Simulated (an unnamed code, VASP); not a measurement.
## Two plane-wave programs on Pb

```xyz
2
Lattice="3.5483 0.0000 0.0000 -1.7741 3.0729 0.0000 0.0000 0.0000 5.6996" Properties=species:S:1:pos:R:3 pbc="T T T"
Pb    1.7741    1.0243    4.2747
Pb    0.0000    2.0486    1.4249
```

Alike in both runs: task single point; functional PBE0; k mesh 6 × 6 × 4; occupations fermi-dirac, width 0.05 eV; no spin polarisation.

|  | VASP | unnamed code |
| --- | --- | --- |
| version | VASP 6.6.1 | unnamed code |
| potentials or method | VASP PAW PBE potentials, release 64 (Pb_d) | unnamed-code PAW |
| plane-wave cutoff (eV) | 520 | 420 |
| valence electrons in the cell | 28 | 28 |

The unnamed code gave:

| Quantity | Value |
| --- | --- |
| gap on the k mesh at the Fermi level (eV) | none |
| pressure (GPa) | 0.0 |
| traceless stress, the component that is largest in VASP (GPa) | -1.69 |

Task: What did VASP give for the same quantities?

Result: gap on the k mesh at the Fermi level (eV): none; pressure (GPa): -0.1; traceless stress, the component that is largest in VASP (GPa): -1.68.

A gap of «none» marks a metal or a gap that the smearing closes.

Spin-orbit coupling is off throughout.

How long it took:

|  | VASP | unnamed code |
| --- | --- | --- |
| wall time | not given | 19 s |
| run on | 2 cores (one MPI rank each) | 2 threads |
| processor | Intel Xeon Platinum 8375C (Ice Lake) | AMD EPYC 7R13 (Zen 3) |
| GPUs | none | 1 NVIDIA H100 GPU |
| launch command | `mpirun -np 2 vasp_std > vasp.out` | not recorded |

Each run was timed once on a shared host, so it is rough. A run may also have computed things that aren't shown. The unnamed code was a development build. These times show the scale of the cost.
